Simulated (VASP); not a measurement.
# ClCs in VASP: a series of runs

The runs below take ClCs through relaxation of the atoms, with PBE.

Everything below comes from runs of VASP 6.6.1. Logs are shortened: lines on timing, memory, paths and dates and some standing lists are left out, and cuts for length are marked.

## 1. The cell of the first run

The cell holds a molecule in a box, 2 atoms: a = 9.000 Å, b = 9.000 Å, c = 12.000 Å, α = 90.00°, β = 90.00°, γ = 90.00°.

## 2. Relaxation of the atoms, PBE (atoms moved at random)

File INCAR:

```
  GGA = PE
  ISMEAR = 0
  SIGMA = 0.03
  LWAVE = False
  LCHARG = False
  ISIF = 0
  NSW = 120
  PREC = Accurate
  LASPH = True
  LREAL = False
  ALGO = Normal
  EDIFF = 1E-6
  NELM = 120
  GGA_COMPAT = False
  IBRION = 2
  EDIFFG = -0.01
  NELMIN = 4
  ENCUT = 340
  EFERMI = MIDGAP
  NELMDL = -8
```

File KPOINTS:

```
k-points
0
Gamma
  1 1 1
```

File POSCAR:

```
CsCl
1.0
    9.0000000000      0.0000000000      0.0000000000
    0.0000000000      9.0000000000      0.0000000000
    0.0000000000      0.0000000000     12.0000000000
Cl Cs
1 1
Direct
    0.5188780000      0.5294450000      0.3769650000
    0.5058740000      0.5127800000      0.6196510000
```

Potentials or basis: VASP PAW PBE potentials, release 64 (Cl, Cs_sv).

Command:

```
$ cat potpaw_PBE.64/Cl/POTCAR potpaw_PBE.64/Cs_sv/POTCAR > POTCAR
$ mpirun -np 1 vasp_gam > vasp.out
```

OUTCAR:

```text
GGA = PE
   ISMEAR = 0
   ISIF = 0
   NSW = 120
   PREC = Accurate
   LASPH = True
   LREAL = False
   EDIFF = 1E-6
   NELM = 120
   IBRION = 2
   EDIFFG = -0.01
   NELMIN = 4
   ENCUT = 340
   EFERMI = MIDGAP
   NELMDL = -8

 Found      1 irreducible k-points:

 Following reciprocal coordinates:
            Coordinates               Weight
  0.000000  0.000000  0.000000      1.000000
   k-points           NKPTS =      1   k-points in BZ     NKDIM =      1   number of bands    NBANDS=     12
   number of dos      NEDOS =    301   number of ions     NIONS =      2
   total plane-waves  NPLWV = 209952
   dimension x,y,z NGX =    54 NGY =   54 NGZ =   72
   dimension x,y,z NGXF=   108 NGYF=  108 NGZF=  144
   ions per type =               1   1
   NGX,Y,Z   is equivalent  to a cutoff of   9.97,  9.97,  9.97 a.u.
   NGXF,Y,Z  is equivalent  to a cutoff of  19.95, 19.95, 19.95 a.u.
 SYSTEM =  unknown system
   PREC   = accura    normal or accurate (medium, high low for compatibility)
   ISTART =      0    job   : 0-new  1-cont  2-samecut
   ICHARG =      2    charge: 1-file 2-atom 10-const
   ISPIN  =      1    spin polarized calculation?
   LNONCOLLINEAR =      F non collinear calculations
   LSORBIT =      F    spin-orbit coupling
   LASPH  =      T    aspherical Exc in radial PAW
   ENCUT  =  340.0 eV  24.99 Ry    5.00 a.u.  13.53 13.53 18.04*2*pi/ulx,y,z
   NELM   =    120;   NELMIN=  4; NELMDL= -8     # of ELM steps
   EDIFF  = 0.1E-05   stopping-criterion for ELM
   LREAL  =      F    real-space projection
   EDIFFG = -.1E-01   stopping-criterion for IOM
   NSW    =    120    number of steps for IOM
   IBRION =      2    ionic relax: 0-MD 1-quasi-New 2-CG
   NFREE  =      1    steps in history (QN), initial steepest desc. (CG)
   ISIF   =      0    stress and relaxation
   ISYM   =      2    0-nonsym 1-usesym 2-fastsym
   POTIM  = 0.5000    time-step for ionic-motion
   TEBEG  =    0.0;   TEEND  =   0.0 temperature during run

   SCALEE = 1.0000    scale energy and forces
   PSTRESS=    0.0 pullay stress
   NELECT =      16.0000    total number of electrons
   NUPDOWN=      -1.0000    fix difference up-down
   EMIN   =  10.00;   EMAX   =-10.00  energy-range for DOS
   EFERMI =   0.00;   METHOD = MIDGAP
   ISMEAR =     0;   SIGMA  =   0.03  broadening in eV -4-tet -1-fermi 0-gaus
   EFERMI_NEDOS =   21; number of points for ismear=-14 and -15
   IALGO  =     38    algorithm
   IMIX   =      4    mixing-type and parameters
     AMIX     =   0.40;   BMIX     =  1.00
     AMIX_MAG =   1.60;   BMIX_MAG =  1.00
  volume/ion in A,a.u.               =     486.00      3279.69
  Fermi-wavevector in a.u.,A,eV,Ry     =   0.416447  0.786970  2.359629  0.173428
  Thomas-Fermi vector in A             =   1.376048
   LORBIT       =      0    0 simple, 1 ext, 2 COOP (PROOUT), +10 PAW based schemes
   GGA     = PE    functional components
   LHFCALC =     F    Hartree Fock is set to
   AEXX    =    0.0000 exact exchange contribution
   IVDW    =     0    specifies the selected vdW correction
   LEPSILON=     F    determine dielectric tensor
   LRPA    =     F    only Hartree local field effects (RPA)

   CSHIFT  =0.1000    complex shift for real part using Kramers Kronig

   OMEGAMAX=  -1.0    maximum frequency
 conjugate gradient relaxation of ions
 non-spin polarized calculation
 Gauss-broadening in eV      SIGMA  =   0.03
  energy-cutoff  :      340.00
  volume of cell :      972.00
 maximum number of plane-waves:      6931
 NGX is ok and might be reduce to    54

 number of electron      15.9999993 magnetization

 Free energy of the ion-electron system (eV)
  ---------------------------------------------------
  ext. energy  EPLUGINS =         0.00000000
  ---------------------------------------------------
  free energy    TOTEN  =        -4.97390003 eV

  energy without entropy =       -4.97390003  energy(sigma->0) =       -4.97390003

 E-fermi :  -2.8709     XC(G=0):  -1.2973

 val. band max:       -4.4536399136   @ k =   0.0000   0.0000   0.0000
 cond. band min:      -1.2882463354   @ k =   0.0000   0.0000   0.0000
 fundamental gap:      3.1653935782
 Fermi energy:        -2.8709431245

 k-point     1 :       0.0000    0.0000    0.0000
  band No.  band energies     occupation
      1     -26.0210      2.00000
      2     -16.2481      2.00000
      3     -12.9145      2.00000
      4     -12.9144      2.00000
      5     -12.5961      2.00000
      6      -4.5402      2.00000
      7      -4.4537      2.00000
      8      -4.4536      2.00000
      9      -1.2882      0.00000
     10       0.2165      0.00000
     11       0.2313      0.00000
     12       0.4885      0.00000

------------------------ aborting loop because EDIFF is reached ----------------------------------------

 VOLUME and BASIS-vectors are now :
 -----------------------------------------------------------------------------
  energy-cutoff  :      340.00
  volume of cell :      972.00
      direct lattice vectors                 reciprocal lattice vectors
     9.000000000  0.000000000  0.000000000     0.111111111  0.000000000  0.000000000
     0.000000000  9.000000000  0.000000000     0.000000000  0.111111111  0.000000000
     0.000000000  0.000000000 12.000000000     0.000000000  0.000000000  0.083333333

 POSITION                                       TOTAL-FORCE (eV/Angst)
 -----------------------------------------------------------------------------------
      4.66990      4.76501      4.52358         0.003868      0.005394      0.000353
      4.55287      4.61502      7.43581        -0.003868     -0.005394     -0.000353
 -----------------------------------------------------------------------------------
    total drift:                                0.000376      0.000136     -0.000305

  FREE ENERGIE OF THE ION-ELECTRON SYSTEM (eV)
  ---------------------------------------------------
  free  energy   TOTEN  =        -4.9739000316 eV

  energy  without entropy=       -4.9739000316  energy(sigma->0) =       -4.97390003

 reached required accuracy - stopping structural energy minimisation
```

Wall time 31 s (1 thread of Intel Xeon Platinum 8259CL at 2.50GHz (Skylake/Cascade Lake), shared host); peak memory 0.44 GiB.

What came out:

```yaml
Free_energy: -4.9739 eV
Largest_force_after_relaxing: 0.007 eV/Å
Gap_between_the_frontier_levels: 3.17 eV
```

Forces on the atoms (eV/Å):
```
Cl   0.004  0.005  0.000
Cs  -0.004 -0.005  0.000
```

Final structure:
```
CELL_PARAMETERS angstrom
9.00000 0.00000 0.00000
0.00000 9.00000 0.00000
0.00000 0.00000 12.00000
ATOMIC_POSITIONS crystal
Cl 0.51888 0.52945 0.37696
Cs 0.50587 0.51278 0.61965
```

Levels at points of the mesh, in eV from the valence-band top:
| k point | band 6 | band 7 | band 8 | band 9 | band 10 | band 11 |
| --- | --- | --- | --- | --- | --- | --- |
| (0.00, 0.00, 0.00) | -0.09 | 0.00 | 0.00 | 3.17 | 4.67 | 4.68 |

Caveat: the cell differs from its parent crystal (atoms moved at random); the relaxation stopped at its first step, so nothing moved; spin-orbit coupling is left out, which moves the levels of the heavy elements.

## 3. Relaxation of the atoms, PBE (atoms moved at random)

Changes to INCAR since step 2:

```diff
@@ -11,3 +11,3 @@
   ALGO = Normal
-  EDIFF = 1E-6
+  EDIFF = 1E-7
   NELM = 120
@@ -17,3 +17,3 @@
   NELMIN = 4
-  ENCUT = 340
+  ENCUT = 520
   EFERMI = MIDGAP
```

KPOINTS is that of step 2.

POSCAR is that of step 2.

Potentials or basis: VASP PAW PBE potentials, release 64 (Cl, Cs_sv).

Command:

```
$ cat potpaw_PBE.64/Cl/POTCAR potpaw_PBE.64/Cs_sv/POTCAR > POTCAR
$ mpirun -np 1 vasp_gam > vasp.out
```

It took 68 s on 1 thread of Intel Xeon Platinum 8259CL at 2.50GHz (Skylake/Cascade Lake), shared host; peak memory 0.75 GiB.

Results (log left out):

```
Free energy                     : -4.9738 eV
Largest force after relaxing    : 0.006 eV/Å
Gap between the frontier levels : 3.17 eV
```

Forces in eV/Å, atoms in the order of the input:
```
Cl   0.004  0.005  0.000
Cs  -0.004 -0.005  0.000
```

Final structure:
```xyz
2
Lattice="9.0000 0.0000 0.0000 0.0000 9.0000 0.0000 0.0000 0.0000 12.0000" Properties=species:S:1:pos:R:3 pbc="T T T"
Cl    4.6699    4.7650    4.5236
Cs    4.5529    4.6150    7.4358
```

Levels at points of the mesh, in eV from the valence-band top:
```csv
k point,band 4,band 5,band 6,band 7,band 8,band 9,band 10,band 11,band 12
"(0.00, 0.00, 0.00)",-8.46,-8.14,-0.09,0.00,0.00,3.17,4.67,4.69,4.94
```

Caveat: the cell differs from its parent crystal (atoms moved at random); the relaxation stopped at its first step, so nothing moved; spin-orbit coupling is left out, which moves the levels of the heavy elements.
